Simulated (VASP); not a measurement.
# HfTe2 in VASP: single point with PBE+D3(BJ)

Aim: the single point of HfTe2 with PBE+D3(BJ).

All numbers are computed with VASP 6.6.1; they aren't measurements. Logs are shortened: lines on timing, memory, paths and dates and some standing lists are left out, and cuts for length are marked.

## 1. The cell of the first run

The cell holds a slab with vacuum, 3 atoms: a = 3.992 Å, b = 3.992 Å, c = 23.478 Å, α = 90.00°, β = 90.00°, γ = 120.00°.

## 2. Single point, PBE+D3(BJ)

The input, INCAR:

```
SYSTEM = HfTe2
PREC = Accurate ; ENCUT = 400
EDIFF = 1E-6 ; ISMEAR = 0
SIGMA = 0.05 ; LREAL = .False.
LASPH = .True. ; NELM = 120
ALGO = Normal ; ISIF = 2
LWAVE = .False. ; LCHARG = .False.
LDIPOL = .True. ; IDIPOL = 3
DIPOL = 0.5 0.5 0.500 ; GGA = PE
IVDW = 12 ; NBANDS = 18
GGA_COMPAT = .False. ; NELMDL = -8
```

The input, KPOINTS:

```
Automatic mesh
0
Gamma
  12 12 1
  0 0 0
```

The input, POSCAR:

```
HfTe2
1.0
    3.9924001500      0.0000000000      0.0000000000
   -1.9962000800      3.4575199500      0.0000000000
    0.0000000000      0.0000000000     23.4782157630
Te Hf
2 1
Direct
    0.6666666700      0.3333333400      0.4259267442
    0.3333333300      0.6666666600      0.5740732558
    0.0000000000      0.0000000000      0.5000000000
```

Potentials or basis: VASP PAW PBE potentials, release 64 (Te, Hf_pv).

Started as:

```sh
$ cat potpaw_PBE.64/Te/POTCAR potpaw_PBE.64/Hf_pv/POTCAR > POTCAR
$ mpirun -np 1 vasp_std > vasp.out
```

OUTCAR:

```text
SYSTEM = HfTe2
   PREC = Accurate
   ENCUT = 400
   EDIFF = 1E-6
   ISMEAR = 0
   LREAL = .False.
   LASPH = .True.
   NELM = 120
   ISIF = 2
   GGA = PE
   IVDW = 12
   NELMDL = -8
 IVDW          = 12

 ion  position               nearest neighbor table
   1  0.667  0.333  0.426-   3 2.89   3 2.89   3 2.89
   2  0.333  0.667  0.574-   3 2.89   3 2.89   3 2.89
   3  0.000  0.000  0.500-   2 2.89   1 2.89   1 2.89   2 2.89   1 2.89   2 2.89

  LATTYP: Found a hexagonal cell.
 ALAT       =     3.9924001500
 C/A-ratio  =     5.8807271017

  Lattice vectors:

 A1 = (   3.9924001500,   0.0000000000,   0.0000000000)
 A2 = (  -1.9962000800,   3.4575199500,   0.0000000000)
 A3 = (   0.0000000000,   0.0000000000,  23.4782157630)

Analysis of symmetry for initial positions (statically):
=====================================================================
 Subroutine PRICEL returns:
 Original cell was already a primitive cell.

 Routine SETGRP: Setting up the symmetry group for a
 hexagonal supercell.

 Subroutine GETGRP returns: Found 12 space group operations
 (whereof 12 operations were pure point group operations)
 out of a pool of 24 trial point group operations.

The static configuration has the point symmetry D_3d.

Analysis of symmetry for dynamics (positions and initial velocities):
=====================================================================
 Subroutine PRICEL returns:
 Original cell was already a primitive cell.

 Routine SETGRP: Setting up the symmetry group for a
 hexagonal supercell.

 Subroutine GETGRP returns: Found 12 space group operations
 (whereof 12 operations were pure point group operations)
 out of a pool of 24 trial point group operations.

The dynamic configuration has the point symmetry D_3d.

 Subroutine INISYM returns: Found 12 space group operations
 (whereof 12 operations are pure point group operations),
 and found     1 'primitive' translations

----------------------------------------------------------------------------------------

                                     Primitive cell

  volume of cell :     324.0887

  direct lattice vectors                    reciprocal lattice vectors
     3.992400150  0.000000000  0.000000000     0.250475895  0.144612326  0.000000000
    -1.996200080  3.457519950  0.000000000     0.000000000  0.289224651  0.000000000
     0.000000000  0.000000000 23.478215763     0.000000000  0.000000000  0.042592674

  length of vectors
     3.992400150  3.992400151 23.478215763     0.289224651  0.289224651  0.042592674

  position of ions in fractional coordinates (direct lattice)
     0.666666670  0.333333340  0.425926744
     0.333333330  0.666666660  0.574073256
     0.000000000  0.000000000  0.500000000

  ion indices of the primitive-cell ions
   primitive index   ion index
                 1           1
                 2           2
                 3           3

----------------------------------------------------------------------------------------

 KPOINTS: Automatic mesh

Automatic generation of k-mesh.
 Grid dimensions read from file:
 generate k-points for:   12   12    1

 Generating k-lattice:

  Cartesian coordinates                     Fractional coordinates (reciprocal lattice)
     0.020872991  0.012051027  0.000000000     0.083333333  0.000000000  0.000000000
     0.000000000  0.024102054  0.000000000     0.000000000  0.083333333  0.000000000
     0.000000000  0.000000000  0.042592674     0.000000000  0.000000000  1.000000000

  Length of vectors
     0.024102054  0.024102054  0.042592674

  Shift w.r.t. Gamma in fractional coordinates (k-lattice)
     0.000000000  0.000000000  0.000000000

 Subroutine IBZKPT returns following result:
 ===========================================

 Found     19 irreducible k-points:

 Following reciprocal coordinates:
            Coordinates               Weight
  0.000000  0.000000  0.000000      1.000000
  0.083333  0.000000  0.000000      6.000000
  0.166667  0.000000  0.000000      6.000000
  0.250000  0.000000  0.000000      6.000000
  0.333333  0.000000  0.000000      6.000000
  0.416667  0.000000  0.000000      6.000000
[... 11 lines left out ...]
  0.333333  0.250000  0.000000     12.000000
  0.333333  0.333333  0.000000      2.000000
   k-points           NKPTS =     19   k-points in BZ     NKDIM =     19   number of bands    NBANDS=     18
   number of dos      NEDOS =    301   number of ions     NIONS =      3
   total plane-waves  NPLWV = 125440
   dimension x,y,z NGX =    28 NGY =   28 NGZ =  160
   dimension x,y,z NGXF=    56 NGYF=   56 NGZF=  320
   ions per type =               2   1
   NGX,Y,Z   is equivalent  to a cutoff of  11.66, 11.66, 11.33 a.u.
   NGXF,Y,Z  is equivalent  to a cutoff of  23.32, 23.32, 22.66 a.u.
 SYSTEM =  HfTe2
   PREC   = accura    normal or accurate (medium, high low for compatibility)
   ISTART =      0    job   : 0-new  1-cont  2-samecut
   ICHARG =      2    charge: 1-file 2-atom 10-const
   ISPIN  =      1    spin polarized calculation?
   LNONCOLLINEAR =      F non collinear calculations
   LSORBIT =      F    spin-orbit coupling
   LASPH  =      T    aspherical Exc in radial PAW
   ENCUT  =  400.0 eV  29.40 Ry    5.42 a.u.   6.51  6.51 38.29*2*pi/ulx,y,z
   NELM   =    120;   NELMIN=  2; NELMDL= -8     # of ELM steps
   EDIFF  = 0.1E-05   stopping-criterion for ELM
   LREAL  =      F    real-space projection
   EDIFFG = 0.1E-04   stopping-criterion for IOM
   NSW    =      0    number of steps for IOM
   IBRION =     -1    ionic relax: 0-MD 1-quasi-New 2-CG
   NFREE  =      0    steps in history (QN), initial steepest desc. (CG)
   ISIF   =      2    stress and relaxation
   ISYM   =      2    0-nonsym 1-usesym 2-fastsym
   POTIM  = 0.5000    time-step for ionic-motion
   TEBEG  =    0.0;   TEEND  =   0.0 temperature during run
   PSTRESS=    0.0 pullay stress
   NELECT =      22.0000    total number of electrons
   NUPDOWN=      -1.0000    fix difference up-down
   EMIN   =  10.00;   EMAX   =-10.00  energy-range for DOS
   EFERMI =   0.00;   METHOD = LEGACY
   ISMEAR =     0;   SIGMA  =   0.05  broadening in eV -4-tet -1-fermi 0-gaus
   EFERMI_NEDOS =   21; number of points for ismear=-14 and -15
   IALGO  =     38    algorithm
   IMIX   =      4    mixing-type and parameters
     AMIX     =   0.40;   BMIX     =  1.00
     AMIX_MAG =   1.60;   BMIX_MAG =  1.00
  volume/ion in A,a.u.               =     108.03       729.02
  Fermi-wavevector in a.u.,A,eV,Ry     =   0.667823  1.262002  6.068022  0.445987
  Thomas-Fermi vector in A             =   1.742547
   LORBIT       =      0    0 simple, 1 ext, 2 COOP (PROOUT), +10 PAW based schemes
   GGA     = PE    functional components
   LHFCALC =     F    Hartree Fock is set to
   AEXX    =    0.0000 exact exchange contribution
   IVDW    =    12    specifies the selected vdW correction
   LEPSILON=     F    determine dielectric tensor
   LRPA    =     F    only Hartree local field effects (RPA)
 non-spin polarized calculation
 Gauss-broadening in eV      SIGMA  =   0.05
  energy-cutoff  :      400.00
  volume of cell :      324.09
 maximum number of plane-waves:      5969
 NGX is ok and might be reduce to    28
   NGX = 13   NGY = 13   NGZ = 77

 number of electron      21.9999999 magnetization

 dipolmoment           0.000000      0.000000     -0.000000 electrons x Angstroem

 Free energy of the ion-electron system (eV)
  ---------------------------------------------------
  ext. energy  EPLUGINS =         0.00000000
  ---------------------------------------------------
  free energy    TOTEN  =       -18.66186247 eV

  energy without entropy =      -18.66066643  energy(sigma->0) =      -18.66126445

 E-fermi :  -1.8843     XC(G=0):  -3.1770

 val. band max:       -2.0177418149   @ k =   0.0833   0.0000   0.0000
 cond. band min:      -1.8759765634   @ k =   0.5000   0.0000   0.0000
 fundamental gap:      0.1417652515
 Fermi energy:        -1.8843134568

 k-point     1 :       0.0000    0.0000    0.0000
  band No.  band energies     occupation
      1     -33.5704      2.00000
      2     -33.5704      2.00000
      3     -33.5685      2.00000
      4     -13.8556      2.00000
      5     -12.8121      2.00000
      6      -6.3287      2.00000
[... 10 lines left out ...]
     17       2.2604      0.00000
     18       2.4208      0.00000

 k-point     2 :       0.0833    0.0000    0.0000
  band No.  band energies     occupation
      1     -33.5746      2.00000
      2     -33.5713      2.00000
      3     -33.5675      2.00000
      4     -13.7857      2.00000
      5     -12.7901      2.00000
      6      -6.2482      2.00000
[... 10 lines left out ...]
     17       2.1711      0.00000
     18       2.5736      0.00000

 k-point     3 :       0.1667    0.0000    0.0000
  band No.  band energies     occupation
      1     -33.5861      2.00000
      2     -33.5740      2.00000
      3     -33.5650      2.00000
      4     -13.5854      2.00000
      5     -12.7286      2.00000
      6      -6.0250      2.00000
[... 10 lines left out ...]
     17       2.6078      0.00000
     18       2.9100      0.00000

 k-point     4 :       0.2500    0.0000    0.0000
  band No.  band energies     occupation
      1     -33.6017      2.00000
      2     -33.5775      2.00000
      3     -33.5615      2.00000
      4     -13.2854      2.00000
      5     -12.6397      2.00000
      6      -5.7848      2.00000
[... 270 lines left out ...]
      4     -12.5604      2.00000
      5     -12.4412      2.00000
      6      -6.2057      2.00000
[... 10 lines left out ...]
     17       3.1201      0.00000
     18       3.7970      0.00000

 k-point    18 :       0.3333    0.2500    0.0000
  band No.  band energies     occupation
      1     -33.6212      2.00000
      2     -33.6032      2.00000
      3     -33.5533      2.00000
      4     -12.4274      2.00000
      5     -12.3755      2.00000
      6      -6.3413      2.00000
[... 10 lines left out ...]
     17       3.0597      0.00000
     18       3.9986      0.00000

 k-point    19 :       0.3333    0.3333    0.0000
  band No.  band energies     occupation
      1     -33.6135      2.00000
      2     -33.6135      2.00000
      3     -33.5529      2.00000
      4     -12.3653      2.00000
      5     -12.3653      2.00000
      6      -6.1565      2.00000
[... 10 lines left out ...]
     17       2.9125      0.00000
     18       4.5882      0.00000

------------------------ aborting loop because EDIFF is reached ----------------------------------------

 vacuum level on the upper side and lower side of the slab       (xc-potential included)        -0.007        -0.007

 Edisp (eV)   -0.88267

 E8    (eV) :    -0.4505

  FORCE on cell =-STRESS in cart. coord.  units (eV):
  Direction    XX          YY          ZZ          XY          YZ          ZX
  --------------------------------------------------------------------------------------
  -------------------------------------------------------------------------------------
  Total      -0.73123    -0.73123     0.29178     0.00000     0.00000     0.00000
  in kB      -3.61494    -3.61494     1.44248     0.00000     0.00000     0.00000
  external pressure =       -1.93 kB  Pullay stress =        0.00 kB

 VOLUME and BASIS-vectors are now :
 -----------------------------------------------------------------------------
  energy-cutoff  :      400.00
  volume of cell :      324.09
      direct lattice vectors                 reciprocal lattice vectors
     3.992400150  0.000000000  0.000000000     0.250475895  0.144612326  0.000000000
    -1.996200080  3.457519950  0.000000000     0.000000000  0.289224651  0.000000000
     0.000000000  0.000000000 23.478215763     0.000000000  0.000000000  0.042592674

 POSITION                                       TOTAL-FORCE (eV/Angst)
 -----------------------------------------------------------------------------------
      1.99620      1.15251     10.00000         0.000000     -0.000000     -0.090236
     -0.00000      2.30501     13.47822        -0.000000      0.000000      0.090236
      0.00000      0.00000     11.73911         0.000000     -0.000000      0.000000
 -----------------------------------------------------------------------------------
    total drift:                               -0.000000     -0.000000      0.000000

  FREE ENERGIE OF THE ION-ELECTRON SYSTEM (eV)
  ---------------------------------------------------
  free  energy   TOTEN  =       -19.5445345704 eV

  energy  without entropy=      -19.5433385346  energy(sigma->0) =      -19.54393655

 vacuum level on the upper side and lower side of the slab         2.730         2.730
```

It took 2.3 min on 1 thread of Intel Xeon (Emerald Rapids), shared host; peak memory 0.38 GiB.

Results:

```
Free energy                : -19.5445 eV
Largest force              : 0.090 eV/Å
Band gap on the k mesh     : zero (bands 11 and 12 overlap by 0.23 eV)
Dispersion energy per atom : -0.294 eV
```

Forces in eV/Å, atoms in the order of the input:
```
Te   0.000  0.000 -0.090
Te   0.000  0.000  0.090
Hf   0.000  0.000  0.000
```

Levels at points of the mesh, in eV from the Fermi level:
| k point | band 7 | band 8 | band 9 | band 10 | band 11 | band 12 | band 13 | band 14 | band 15 | band 16 |
| --- | --- | --- | --- | --- | --- | --- | --- | --- | --- | --- |
| (0.00, 0.00, 0.00) | -2.20 | -2.20 | -1.37 | 0.23 | 0.23 | 0.83 | 0.83 | 1.01 | 3.77 | 4.14 |
| (0.50, 0.00, 0.00) | -3.67 | -2.57 | -2.29 | -1.84 | -1.17 | 0.01 | 2.28 | 2.29 | 3.58 | 4.30 |

Caveat: spin-orbit coupling is left out, which moves the levels of the heavy elements.

The gap in the log of VASP goes by the Fermi energy; the results here count the filled bands.